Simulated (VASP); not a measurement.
# NaI (Fm-3m) in VASP: a series of runs, part 2 of 2

VASP 6.6.1.

## (3) Single point, LDA

File INCAR:

```
ALGO = Normal ; EDIFF = 1E-6
ENCUT = 500 ; GGA = CA
GGA_COMPAT = False ; ISIF = 2
ISMEAR = 0 ; LASPH = True
LCHARG = False ; LREAL = False
LWAVE = False ; NBANDS = 14
NELM = 120 ; PREC = Accurate
SIGMA = 0.02
```

File KPOINTS:

```
k-points
0
Gamma
  6 6 6
```

File POSCAR:

```
NaI
1.0
    0.0000000000      3.1301352097      3.1301352097
    3.1301352097      0.0000000000      3.1301352097
    3.1301352097      3.1301352097      0.0000000000
Na I
1 1
Direct
    0.0000000000      0.0000000000      0.0000000000
    0.5000000000      0.5000000000      0.5000000000
```

Potentials or basis: VASP PAW LDA potentials, release 64 (Na_pv, I).

Started as:

```console
$ cat potpaw_LDA.64/Na_pv/POTCAR potpaw_LDA.64/I/POTCAR > POTCAR
$ mpirun -np 1 vasp_std > vasp.out
```

OUTCAR:

```text
EDIFF = 1E-6
   ENCUT = 500
   GGA = CA
   ISIF = 2
   ISMEAR = 0
   LASPH = True
   LREAL = False
   NELM = 120
   PREC = Accurate

 ion  position               nearest neighbor table
   1  0.000  0.000  0.000-   2 3.13   2 3.13   2 3.13   2 3.13   2 3.13   2 3.13
   2  0.500  0.500  0.500-   1 3.13   1 3.13   1 3.13   1 3.13   1 3.13   1 3.13

  LATTYP: Found a face centered cubic cell.
 ALAT       =     6.2602704194

  Lattice vectors:

 A1 = (   0.0000000000,   3.1301352097,   3.1301352097)
 A2 = (   3.1301352097,   0.0000000000,   3.1301352097)
 A3 = (   3.1301352097,   3.1301352097,   0.0000000000)

Analysis of symmetry for initial positions (statically):
=====================================================================
 Subroutine PRICEL returns:
 Original cell was already a primitive cell.

 Routine SETGRP: Setting up the symmetry group for a
 face centered cubic supercell.

 Subroutine GETGRP returns: Found 48 space group operations
 (whereof 48 operations were pure point group operations)
 out of a pool of 48 trial point group operations.

The static configuration has the point symmetry O_h .

Analysis of symmetry for dynamics (positions and initial velocities):
=====================================================================
 Subroutine PRICEL returns:
 Original cell was already a primitive cell.

 Routine SETGRP: Setting up the symmetry group for a
 face centered cubic supercell.

 Subroutine GETGRP returns: Found 48 space group operations
 (whereof 48 operations were pure point group operations)
 out of a pool of 48 trial point group operations.

The dynamic configuration has the point symmetry O_h .

 Subroutine INISYM returns: Found 48 space group operations
 (whereof 48 operations are pure point group operations),
 and found     1 'primitive' translations

----------------------------------------------------------------------------------------

                                     Primitive cell

[... 110 lines left out ...]
   LEPSILON=     F    determine dielectric tensor
   LRPA    =     F    only Hartree local field effects (RPA)
 non-spin polarized calculation
 Gauss-broadening in eV      SIGMA  =   0.02
  energy-cutoff  :      500.00
  volume of cell :       61.34
 maximum number of plane-waves:      1588
   NGX = 17   NGY = 17   NGZ = 17

 number of electron      14.0000004 magnetization

 Free energy of the ion-electron system (eV)
  ---------------------------------------------------
  ext. energy  EPLUGINS =         0.00000000
  ---------------------------------------------------
  free energy    TOTEN  =        -6.01677802 eV

  energy without entropy =       -6.01677802  energy(sigma->0) =       -6.01677802

 E-fermi :   1.5557     XC(G=0):  -8.5061

 val. band max:        1.3687515902   @ k =   0.0000   0.0000   0.0000
 cond. band min:       5.0022854756   @ k =   0.0000   0.0000   0.0000
 fundamental gap:      3.6335338854
 Fermi energy:         1.5556555150

 k-point     1 :       0.0000    0.0000    0.0000
  band No.  band energies     occupation
      1     -20.9387      2.00000
      2     -20.9387      2.00000
      3     -20.9387      2.00000
      4      -9.9983      2.00000
      5       1.3688      2.00000
      6       1.3688      2.00000
      7       1.3688      2.00000
      8       5.0023      0.00000
      9       9.1598      0.00000
     10       9.1598      0.00000
     11       9.1598      0.00000
     12      11.1964      0.00000
     13      11.1964      0.00000
     14      11.6272      0.00000
[... 241 lines left out ...]
      1     -20.9447      2.00000
      2     -20.9427      2.00000
      3     -20.9419      2.00000
      4      -9.4604      2.00000
      5      -0.6649      2.00000
      6       0.0090      2.00000
      7       0.2702      2.00000
      8       6.6807      0.00000
      9       7.6630      0.00000
     10      10.0782      0.00000
     11      10.1021      0.00000
     12      13.3069      0.00000
     13      14.1376      0.00000
     14      14.4573      0.00000

------------------------ aborting loop because EDIFF is reached ----------------------------------------

  FORCE on cell =-STRESS in cart. coord.  units (eV):
  Direction    XX          YY          ZZ          XY          YZ          ZX
  --------------------------------------------------------------------------------------
  -------------------------------------------------------------------------------------
  Total        0.0110035      0.0110035      0.0110035      0.0000000      0.0000000     -0.0000000
  in kB        0.2874223      0.2874223      0.2874223      0.0000000      0.0000000     -0.0000000
  external PRESSURE =       0.2874223 kB  Pullay stress =       0.0000000 kB

 VOLUME and BASIS-vectors are now :
 -----------------------------------------------------------------------------
  energy-cutoff  :      500.00
  volume of cell :       61.34
      direct lattice vectors                 reciprocal lattice vectors
     0.000000000  3.130135210  3.130135210    -0.159737509  0.159737509  0.159737509
     3.130135210  0.000000000  3.130135210     0.159737509 -0.159737509  0.159737509
     3.130135210  3.130135210  0.000000000     0.159737509  0.159737509 -0.159737509

 POSITION                                       TOTAL-FORCE (eV/Angst)
 -----------------------------------------------------------------------------------
      0.00000      0.00000      0.00000         0.000000      0.000000     -0.000000
      3.13014      3.13014      3.13014         0.000000      0.000000      0.000000
 -----------------------------------------------------------------------------------
    total drift:                                0.000000     -0.000000     -0.000000

  FREE ENERGIE OF THE ION-ELECTRON SYSTEM (eV)
  ---------------------------------------------------
  free  energy   TOTEN  =        -6.0167780215 eV

  energy  without entropy=       -6.0167780215  energy(sigma->0) =       -6.01677802
```

OSZICAR:

```text
N       E                     dE             d eps       ncg     rms          rms(c)
DAV:   1     0.861376320265E+02    0.86138E+02   -0.65305E+03   448   0.887E+02
DAV:   2     0.325964806373E+00   -0.85812E+02   -0.80463E+02   484   0.231E+02
DAV:   3    -0.593377153697E+01   -0.62597E+01   -0.62168E+01   568   0.591E+01
DAV:   4    -0.607975583947E+01   -0.14598E+00   -0.14594E+00   578   0.918E+00
DAV:   5    -0.608368994180E+01   -0.39341E-02   -0.39340E-02   568   0.149E+00    0.177E+00
DAV:   6    -0.602994349020E+01    0.53746E-01   -0.50694E-02   574   0.157E+00    0.114E+00
DAV:   7    -0.601718190647E+01    0.12762E-01   -0.39941E-02   562   0.115E+00    0.490E-01
DAV:   8    -0.601681360724E+01    0.36830E-03   -0.26998E-03   532   0.445E-01    0.832E-02
DAV:   9    -0.601677850726E+01    0.35100E-04   -0.11501E-04   580   0.113E-01    0.275E-02
DAV:  10    -0.601677811584E+01    0.39142E-06   -0.13794E-05   638   0.443E-02    0.482E-03
DAV:  11    -0.601677802146E+01    0.94385E-07   -0.63701E-07   368   0.110E-02
   1 F= -.60167780E+01 E0= -.60167780E+01  d E =-.184907E-41
```

Wall time 6 s (1 thread of Intel Xeon (Emerald Rapids), shared host); peak memory 0.15 GiB.

What came out:

```yaml
Free_energy: -6.0168 eV
Pressure: 0.0 GPa
Band_gap_on_the_k_mesh: 3.63 eV
```

Levels at points of the mesh, in eV from the valence-band top:
```
           k point  band 3  band 4  band 5  band 6  band 7  band 8  band 9  band 10  band 11  band 12
(0.00, 0.00, 0.00)  -22.31  -11.37    0.00    0.00    0.00    3.63    7.79     7.79     7.79     9.83
(0.50, 0.00, 0.00)  -22.31  -10.94   -2.63   -0.36   -0.36    4.89    7.36     7.36     9.21    10.31
(0.50, 0.50, 0.00)  -22.31  -10.84   -2.31   -0.91   -0.91    4.33    5.18    10.28    11.64    11.64
```

Caveat: spin-orbit coupling is left out, which moves the levels of the heavy elements.

## (4) Relaxation of cell and atoms, LDA

File INCAR:

```
PREC     = Accurate       # precision mode
ENCUT    = 500            # plane-wave cutoff, eV
EDIFF    = 1E-7           # SCF threshold, eV
ISMEAR   = 0              # smearing method
SIGMA    = 0.01           # smearing width, eV
LREAL    = False          # projectors in reciprocal space
LASPH    = True           # aspherical terms in the spheres
NELM     = 120            # most SCF steps
ALGO     = Normal         # electronic algorithm
ISIF     = 3              # what is computed and relaxed
LWAVE    = False          # write WAVECAR
LCHARG   = False          # write CHGCAR
GGA      = CA             # functional
IBRION   = 2              # ionic algorithm
NSW      = 80             # ionic steps
EDIFFG   = -0.001         # ionic threshold
GGA_COMPAT= False        
NELMIN   = 4
```

File KPOINTS:

```
regular mesh
0
Gamma
  8 8 8
```

File POSCAR:

```
NaI
1.0
    0.0000000000      3.1301350737      3.1301350737
    3.1301350737      0.0000000000      3.1301350737
    3.1301350737      3.1301350737      0.0000000000
Na I
1 1
Direct
    0.0000000000      0.0000000000      0.0000000000
    0.5000000000      0.5000000000      0.5000000000
```

Started as:

```console
$ cat potpaw_LDA.64/Na_pv/POTCAR potpaw_LDA.64/I/POTCAR > POTCAR
$ mpirun -np 1 vasp_std > vasp.out
```

Wall time 18 s (1 thread of Intel Xeon 8481C, shared host); peak memory 0.17 GiB.

The run converged. Its results:

| Item | Value |
| --- | --- |
| Free energy | -6.0171 eV |
| Relaxed volume | 30.69 Å³/atom |
| Relaxed cell | a = 4.428 Å, b = 4.428 Å, c = 4.428 Å, α = 60.00°, β = 60.00°, γ = 60.00° |
| Space group after relaxing (to 0.1 Å) | Fm-3m (No. 225) |
| Energy gained by relaxing | 0.0 meV/atom |
| Ionic steps | 2 |
| Pressure after relaxing | 0.0 GPa |
| Band gap on the k mesh | 3.63 eV |

Final structure:
```
Na I
1.0
     0.00000    3.13085    3.13085
     3.13085    0.00000    3.13085
     3.13085    3.13085    0.00000
Na I
1 1
Direct
  0.00000 0.00000 0.00000
  0.50000 0.50000 0.50000
```

Levels at points of the mesh, in eV from the valence-band top:
| k point | band 3 | band 4 | band 5 | band 6 | band 7 | band 8 | band 9 | band 10 | band 11 |
| --- | --- | --- | --- | --- | --- | --- | --- | --- | --- |
| (0.00, 0.00, 0.00) | -22.31 | -11.36 | 0.00 | 0.00 | 0.00 | 3.63 | 7.79 | 7.79 | 7.79 |
| (0.50, 0.00, 0.00) | -22.31 | -10.94 | -2.63 | -0.36 | -0.36 | 4.89 | 7.36 | 7.36 | 9.20 |
| (0.50, 0.50, 0.00) | -22.31 | -10.84 | -2.30 | -0.91 | -0.91 | 4.33 | 5.18 | 10.28 | 11.63 |

Caveat: spin-orbit coupling is left out, which moves the levels of the heavy elements.

## (5) Summary

```tsv
task	cell	k mesh	smearing	gap on the mesh (eV)	pressure (GPa)
single point	a = 4.427 Å, angles 60.0°, 2 atoms	8 × 8 × 8	gaussian 0.01 eV	3.63	0.0
single point	a = 4.427 Å, angles 60.0°, 2 atoms	6 × 6 × 6	gaussian 0.02 eV	3.63	0.0
relaxation of cell and atoms	relaxed from a = 4.427 Å, angles 60.0°, 2 atoms	8 × 8 × 8	gaussian 0.01 eV	3.63	0.0
```

Alike in all rows: level LDA; potentials or basis VASP PAW LDA potentials, release 64 (Na_pv, I); no spin polarisation; cutoff (eV) 500.

Caveats: spin-orbit coupling is left out, which moves the levels of the heavy elements.

Total energies depend on the potentials used, so only differences within one code and one set of settings carry meaning.
